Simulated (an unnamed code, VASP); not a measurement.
Two plane-wave programs on C

Contents of INCAR:

```
  ALGO = Normal
  EDIFF = 1E-6
  EDIFFG = -0.005
  ENCUT = 600
  GGA = PS
  IBRION = 2
  ISIF = 3
  ISMEAR = 0
  IVDW = 12
  LASPH = T
  LCHARG = F
  LREAL = F
  LWAVE = F
  NELM = 80
  NSW = 100
  PREC = Accurate
  SIGMA = 0.02
```

KPOINTS

```
k-points
0
Gamma
  18 18 18
```

File POSCAR:

```
C
1.0
    0.0000000000      2.1285608238      3.3328248118
    1.2290768586      0.0000000000      3.3328248118
    1.2290768586      2.1285608238      0.0000000000
C
2
Direct
    0.1667385830      0.8332614170      0.1667385830
    0.8332614170      0.1667385830      0.8332614170
```

Input for the unnamed code:

```yaml
crystal:
  lattice:
    - [0.0, 2.1285608238, 3.3328248118]
    - [1.2290768586, 0.0, 3.3328248118]
    - [1.2290768586, 2.1285608238, 0.0]
  atoms:
    - { symbol: C, position: [0.166738583, 0.833261417, 0.166738583] }
    - { symbol: C, position: [0.833261417, 0.166738583, 0.833261417] }
basis:
  ecutwfc: 520.0
kpoints:
  mp_grid: { grid: [18, 18, 18] }
hamiltonian:
  xc: pbesol
  pseudopotentials: { kind: paw, paw: { folder: soft_1 } }
  dispersion: d3bj
scf:
  occupations: { method: gaussian, width: 0.02 }
output:
  forces: true
  stress: true
  eigenvalues: true
relax:
  adjacent_minimum: "off"
  f_tol: 0.005
  max_steps: 80
  cell: { stress_tol: 0.05 }
```

Alike in both runs: task relaxation of cell and atoms; functional PBEsol; dispersion D3(BJ); k mesh 18 × 18 × 18; occupations gaussian, width 0.02 eV; no spin polarisation.

|  | VASP | unnamed code |
| --- | --- | --- |
| version | VASP 6.6.1 | unnamed code |
| potentials or method | VASP PAW PBE potentials, release 64 (C) | scalar-relativistic, plane waves, PAW |
| plane-wave cutoff (eV) | 600 | 520 |
| valence electrons in the cell | 8 | 8 |

```tsv
	VASP	unnamed code	unnamed code less VASP
gap on the k mesh at the Fermi level, each at its own relaxed structure (eV)	0.09	0.08	-0.004
relaxed volume (Å³/atom)	8.64	8.70	+0.056
relaxed length of the cell vector where the two differ most in proportion (Å)	3.522	3.544	+0.0226
```

VASP's potentials were made for PBE, not for PBEsol, and the unnamed code warns of the same on its side.

How long it took:

- unnamed code: 86 s of wall time on 1 thread of an Arm Neoverse N1, started by `dft run input.yaml --threads 1 --pin off --max-ram 2048MiB --backend cpu --events-out ev --progress --plain --runs-dir out`.

Each run was timed once on a shared host, so it is rough. The unnamed code's time covers its whole relaxation, of 4 steps. The unnamed code was a development build.
